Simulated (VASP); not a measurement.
# CuI in VASP: further runs

CuI is run at these levels: PBE; tasks: single point.

All numbers are computed with VASP 6.6.1; they aren't measurements. Logs are shortened: lines on timing, memory, paths and dates and some standing lists are left out, and cuts for length are marked.

### Step 1. The cell of the first run

It takes space group F-43m (No. 216, cubic). The conventional cell has a = 6.063 Å, b = 6.063 Å, c = 6.063 Å, α = 90.00°, β = 90.00°, γ = 90.00°. Within 3.5 Å of Cu (site symmetry -43m) lie 4 I at 2.63 Å. I (site symmetry -43m) has 4 Cu at 2.63 Å within 3.5 Å.

### Step 2. Single point, PBE

The input, INCAR:

```
SYSTEM = CuI
PREC = Accurate
ENCUT = 600
EDIFF = 1E-6
ISMEAR = -1
SIGMA = 0.05
LREAL = .False.
LASPH = .True.
NELM = 120
ALGO = Normal
ISIF = 2
LWAVE = .False.
LCHARG = .False.
GGA = PE
NBANDS = 16
GGA_COMPAT = .False.
```

The input, KPOINTS:

```
Automatic mesh
0
Gamma
  6 6 6
  0 0 0
```

The input, POSCAR:

```
CuI
1.0
    0.0000000000      3.0315000000      3.0315000000
    3.0315000000      0.0000000000      3.0315000000
    3.0315000000      3.0315000000      0.0000000000
Cu I
1 1
Direct
    0.2500000000      0.2500000000      0.2500000000
    0.0000000000      0.0000000000      0.0000000000
```

Potentials or basis: VASP PAW PBE potentials, release 64 (Cu, I).

Command:

```console
cat potpaw_PBE.64/Cu/POTCAR potpaw_PBE.64/I/POTCAR > POTCAR
mpirun -np 1 vasp_std > vasp.out
```

OUTCAR:

```text
SYSTEM = CuI
   PREC = Accurate
   ENCUT = 600
   EDIFF = 1E-6
   ISMEAR = -1
   LREAL = .False.
   LASPH = .True.
   NELM = 120
   ISIF = 2
   GGA = PE

 ion  position               nearest neighbor table
   1  0.250  0.250  0.250-   2 2.63   2 2.63   2 2.63   2 2.63
   2  0.000  0.000  0.000-   1 2.63   1 2.63   1 2.63   1 2.63

  LATTYP: Found a face centered cubic cell.
 ALAT       =     6.0630000000

  Lattice vectors:

 A1 = (   0.0000000000,   3.0315000000,   3.0315000000)
 A2 = (   3.0315000000,   0.0000000000,   3.0315000000)
 A3 = (   3.0315000000,   3.0315000000,   0.0000000000)

Analysis of symmetry for initial positions (statically):
=====================================================================
 Subroutine PRICEL returns:
 Original cell was already a primitive cell.

 Routine SETGRP: Setting up the symmetry group for a
 face centered cubic supercell.

 Subroutine GETGRP returns: Found 24 space group operations
 (whereof 24 operations were pure point group operations)
 out of a pool of 48 trial point group operations.

The static configuration has the point symmetry T_d .

Analysis of symmetry for dynamics (positions and initial velocities):
=====================================================================
 Subroutine PRICEL returns:
 Original cell was already a primitive cell.

 Routine SETGRP: Setting up the symmetry group for a
 face centered cubic supercell.

 Subroutine GETGRP returns: Found 24 space group operations
 (whereof 24 operations were pure point group operations)
 out of a pool of 48 trial point group operations.

The dynamic configuration has the point symmetry T_d .

 Subroutine INISYM returns: Found 24 space group operations
 (whereof 24 operations are pure point group operations),
 and found     1 'primitive' translations

----------------------------------------------------------------------------------------

                                     Primitive cell

  volume of cell :      55.7189

  direct lattice vectors                    reciprocal lattice vectors
     0.000000000  3.031500000  3.031500000    -0.164934851  0.164934851  0.164934851
     3.031500000  0.000000000  3.031500000     0.164934851 -0.164934851  0.164934851
     3.031500000  3.031500000  0.000000000     0.164934851  0.164934851 -0.164934851
[... 70 lines left out ...]
   LNONCOLLINEAR =      F non collinear calculations
   LSORBIT =      F    spin-orbit coupling
   LASPH  =      T    aspherical Exc in radial PAW
   ENCUT  =  600.0 eV  44.10 Ry    6.64 a.u.   8.56  8.56  8.56*2*pi/ulx,y,z
   NELM   =    120;   NELMIN=  2; NELMDL= -5     # of ELM steps
   EDIFF  = 0.1E-05   stopping-criterion for ELM
   LREAL  =      F    real-space projection
   EDIFFG = 0.1E-04   stopping-criterion for IOM
   NSW    =      0    number of steps for IOM
   IBRION =     -1    ionic relax: 0-MD 1-quasi-New 2-CG
   NFREE  =      0    steps in history (QN), initial steepest desc. (CG)
   ISIF   =      2    stress and relaxation
   ISYM   =      2    0-nonsym 1-usesym 2-fastsym
   POTIM  = 0.5000    time-step for ionic-motion
   TEBEG  =    0.0;   TEEND  =   0.0 temperature during run
   PSTRESS=    0.0 pullay stress
   NELECT =      18.0000    total number of electrons
   NUPDOWN=      -1.0000    fix difference up-down
   EMIN   =  10.00;   EMAX   =-10.00  energy-range for DOS
   EFERMI =   0.00;   METHOD = LEGACY
   ISMEAR =    -1;   SIGMA  =   0.05  broadening in eV -4-tet -1-fermi 0-gaus
   EFERMI_NEDOS =   21; number of points for ismear=-14 and -15
   IALGO  =     38    algorithm
   IMIX   =      4    mixing-type and parameters
     AMIX     =   0.40;   BMIX     =  1.00
     AMIX_MAG =   1.60;   BMIX_MAG =  1.00
  volume/ion in A,a.u.               =      27.86       188.00
  Fermi-wavevector in a.u.,A,eV,Ry     =   1.123306  2.122741 17.168055  1.261816
  Thomas-Fermi vector in A             =   2.259971
   LORBIT       =      0    0 simple, 1 ext, 2 COOP (PROOUT), +10 PAW based schemes
   GGA     = PE    functional components
   LHFCALC =     F    Hartree Fock is set to
   AEXX    =    0.0000 exact exchange contribution
   IVDW    =     0    specifies the selected vdW correction
   LEPSILON=     F    determine dielectric tensor
   LRPA    =     F    only Hartree local field effects (RPA)
 non-spin polarized calculation
  energy-cutoff  :      600.00
  volume of cell :       55.72
 maximum number of plane-waves:      1874
 NGX is ok and might be reduce to    36

 number of electron      18.0000006 magnetization

 Free energy of the ion-electron system (eV)
  ---------------------------------------------------
  ext. energy  EPLUGINS =         0.00000000
  ---------------------------------------------------
  free energy    TOTEN  =        -5.55972590 eV

  energy without entropy =       -5.55972566  energy(sigma->0) =       -5.55972578

 E-fermi :   5.0336     XC(G=0):  -8.9362

 val. band max:        4.4318445922   @ k =   0.0000   0.0000   0.0000
 cond. band min:       5.5746138071   @ k =   0.0000   0.0000   0.0000
 fundamental gap:      1.1427692149
 Fermi energy:         5.0335576251

 k-point     1 :       0.0000    0.0000    0.0000
  band No.  band energies     occupation
      1      -9.5782      2.00000
      2       0.7932      2.00000
      3       0.7932      2.00000
      4       0.7932      2.00000
      5       2.5810      2.00000
      6       2.5810      2.00000
[... 281 lines left out ...]
      3       0.1590      2.00000
      4       0.6159      2.00000
      5       2.5356      2.00000
      6       2.5404      2.00000
[... 8 lines left out ...]
     15      15.9430      0.00000
     16      16.4780      0.00000

------------------------ aborting loop because EDIFF is reached ----------------------------------------

  FORCE on cell =-STRESS in cart. coord.  units (eV):
  Direction    XX          YY          ZZ          XY          YZ          ZX
  --------------------------------------------------------------------------------------
  -------------------------------------------------------------------------------------
  Total        0.1213075      0.1213075      0.1213075      0.0000000      0.0000000      0.0000000
  in kB        3.4881533      3.4881533      3.4881533      0.0000000      0.0000000      0.0000000
  external PRESSURE =       3.4881533 kB  Pullay stress =       0.0000000 kB

 VOLUME and BASIS-vectors are now :
 -----------------------------------------------------------------------------
  energy-cutoff  :      600.00
  volume of cell :       55.72
      direct lattice vectors                 reciprocal lattice vectors
     0.000000000  3.031500000  3.031500000    -0.164934851  0.164934851  0.164934851
     3.031500000  0.000000000  3.031500000     0.164934851 -0.164934851  0.164934851
     3.031500000  3.031500000  0.000000000     0.164934851  0.164934851 -0.164934851

 POSITION                                       TOTAL-FORCE (eV/Angst)
 -----------------------------------------------------------------------------------
      1.51575      1.51575      1.51575         0.000000      0.000000      0.000000
      0.00000      0.00000      0.00000        -0.000000     -0.000000     -0.000000
 -----------------------------------------------------------------------------------
    total drift:                                0.000000      0.000000      0.000000

  FREE ENERGIE OF THE ION-ELECTRON SYSTEM (eV)
  ---------------------------------------------------
  free  energy   TOTEN  =        -5.5597258953 eV

  energy  without entropy=       -5.5597256614  energy(sigma->0) =       -5.55972578
```

OSZICAR:

```text
N       E                     dE             d eps       ncg     rms          rms(c)
DAV:   1     0.965764258752E+02    0.96576E+02   -0.81301E+03   512   0.133E+03
DAV:   2     0.799522383384E+00   -0.95777E+02   -0.86951E+02   536   0.238E+02
DAV:   3    -0.558876139621E+01   -0.63883E+01   -0.62858E+01   704   0.647E+01
DAV:   4    -0.576678556617E+01   -0.17802E+00   -0.17793E+00   608   0.978E+00
DAV:   5    -0.577637782733E+01   -0.95923E-02   -0.95920E-02   808   0.259E+00    0.522E+00
DAV:   6    -0.570111734049E+01    0.75260E-01   -0.26256E+00   552   0.441E+01    0.337E+00
DAV:   7    -0.556039651247E+01    0.14072E+00   -0.63343E-01   544   0.264E+01    0.167E+00
DAV:   8    -0.556167979917E+01   -0.12833E-02   -0.33910E-02   808   0.251E+00    0.439E-01
DAV:   9    -0.555954512066E+01    0.21347E-02   -0.80359E-03   648   0.267E+00    0.136E-01
DAV:  10    -0.555972224866E+01   -0.17713E-03   -0.56325E-04   616   0.148E-01    0.368E-02
DAV:  11    -0.555972717003E+01   -0.49214E-05   -0.16650E-04   632   0.370E-01    0.301E-02
DAV:  12    -0.555972626529E+01    0.90474E-06   -0.11120E-05   816   0.561E-02    0.219E-02
DAV:  13    -0.555972521993E+01    0.10454E-05   -0.55704E-06   624   0.721E-02    0.516E-03
DAV:  14    -0.555972589530E+01   -0.67538E-06   -0.19295E-06   576   0.215E-02
   1 F= -.55597259E+01 E0= -.55597258E+01  d E =-.233929E-06
```

It took 22 s on 1 thread of Intel Xeon Platinum 8375C at 2.90GHz (Ice Lake), shared host; peak memory 0.2 GiB.

Results:

```yaml
Free_energy: -5.5597 eV
Pressure: 0.3 GPa
Band_gap_on_the_k_mesh: 1.14 eV
```

Levels at points of the mesh, in eV from the valence-band top:
| k point | band 7 | band 8 | band 9 | band 10 | band 11 | band 12 |
| --- | --- | --- | --- | --- | --- | --- |
| (0.00, 0.00, 0.00) | 0.00 | 0.00 | 0.00 | 1.14 | 4.87 | 4.87 |
| (0.50, 0.00, 0.00) | -1.78 | -0.71 | -0.71 | 2.16 | 5.41 | 5.41 |
| (0.50, 0.50, 0.00) | -1.76 | -1.50 | -1.50 | 2.72 | 2.91 | 9.19 |

Caveat: spin-orbit coupling is left out, which moves the levels of the heavy elements. PBE gaps usually lie below the measured ones, often by a third to a half.

### Step 3. Single point, PBE

This run uses another cell than the first one, of 26.76 Å³/atom.

The input, INCAR:

```
PREC = Accurate
ENCUT = 600
EDIFF = 1E-6
ISMEAR = -1
SIGMA = 0.05
LREAL = F
LASPH = T
NELM = 120
ALGO = Normal
ISIF = 2
LWAVE = F
LCHARG = F
GGA = PE
NBANDS = 16
GGA_COMPAT = F
```

The input, KPOINTS:

```
Automatic mesh
0
Gamma
  6 6 6
```

The input, POSCAR:

```
CuI
1.0
    0.0000000000      2.9708700000      3.0315000000
    2.9708700000      0.0000000000      3.0315000000
    2.9708700000      2.9708700000      0.0000000000
Cu I
1 1
Direct
    0.2500000000      0.2500000000      0.2500000000
    0.0000000000      0.0000000000      0.0000000000
```

Potentials or basis: VASP PAW PBE potentials, release 64 (Cu, I).

Command:

```console
cat potpaw_PBE.64/Cu/POTCAR potpaw_PBE.64/I/POTCAR > POTCAR
mpirun -np 1 vasp_std > vasp.out
```

It took 41 s on 1 thread of Intel Xeon Platinum 8375C at 2.90GHz (Ice Lake), shared host; peak memory 0.21 GiB.

It converged, with:

* Free energy: -5.5414 eV
* Pressure: 2.1 GPa
* Band gap on the k mesh: 1.24 eV

Stress tensor (GPa, compression positive):
```
2.26 0.00 0.00
0.00 2.26 0.00
0.00 0.00 1.91
```

Levels at points of the mesh, in eV from the valence-band top:
| k point | band 6 | band 7 | band 8 | band 9 | band 10 | band 11 | band 12 | band 13 |
| --- | --- | --- | --- | --- | --- | --- | --- | --- |
| (0.00, 0.00, 0.00) | -2.02 | -0.04 | 0.00 | 0.00 | 1.24 | 4.80 | 4.83 | 4.83 |
| (0.50, 0.00, 0.00) | -2.00 | -1.96 | -0.81 | -0.77 | 2.18 | 5.30 | 5.44 | 7.46 |
| (0.50, 0.50, 0.00) | -1.98 | -1.94 | -1.65 | -1.65 | 2.68 | 2.97 | 9.35 | 9.97 |
| (0.50, 0.00, 0.50) | -1.97 | -1.93 | -1.67 | -1.63 | 2.59 | 2.82 | 9.51 | 9.86 |

Caveat: spin-orbit coupling is left out, which moves the levels of the heavy elements.

(Part 1 of 2 ends here.)
